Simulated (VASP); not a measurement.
Input of a VASP 6.6.1 run:

Contents of INCAR:

```
PREC = Accurate ; ENCUT = 500
EDIFF = 1E-7 ; ISMEAR = -1
SIGMA = 0.05 ; LREAL = False
LASPH = True ; NELM = 120
ALGO = Normal ; ISIF = 3
LWAVE = False ; LCHARG = False
GGA = PE ; IBRION = 2
NSW = 80 ; EDIFFG = -0.01
GGA_COMPAT = False ; NELMIN = 4
```

File KPOINTS:

```
Automatic mesh
0
Gamma
  4 4 4
```

File POSCAR:

```
HgGe3
1.0
    4.3795733181      0.0000000000      0.0000000000
    0.0000000000      4.3795733181      0.0000000000
    0.0000000000      0.0000000000      4.3795733181
Hg Ge
1 3
Direct
    0.0000000000      0.0000000000      0.0000000000
    0.0000000000      0.5000000000      0.5000000000
    0.5000000000      0.0000000000      0.5000000000
    0.5000000000      0.5000000000      0.0000000000
```

Potentials or basis: VASP PAW PBE potentials, release 64 (Hg, Ge_d).

Launch:

```bash
$ cat potpaw_PBE.64/Hg/POTCAR potpaw_PBE.64/Ge_d/POTCAR > POTCAR
$ mpirun -np 1 vasp_std > vasp.out
```

**Question.** Predict the space group after relaxing (to 0.1 Å).

**Answer.** Pm-3m (No. 221).

**Question.** What does it give for the band gap on the k mesh?

**Answer.** Zero (bands 27 and 28 overlap by 4.61 eV).

**Question.** What does it give for the relaxed cell?

**Answer.** a = 4.382 Å, b = 4.382 Å, c = 4.382 Å, α = 90.00°, β = 90.00°, γ = 90.00°.

Final structure:
```
CELL_PARAMETERS angstrom
4.38211 0.00000 0.00000
0.00000 4.38211 0.00000
0.00000 0.00000 4.38211
ATOMIC_POSITIONS crystal
Hg 0.00000 0.00000 0.00000
Ge 0.00000 0.50000 0.50000
Ge 0.50000 0.00000 0.50000
Ge 0.50000 0.50000 0.00000
```

Caveat: spin-orbit coupling is left out, which moves the levels of the heavy elements.

The PBE cell relaxation behind this (4 atoms in its input) took 70 s of wall time on one MPI rank of Intel Xeon (Emerald Rapids). The host was shared with other jobs.
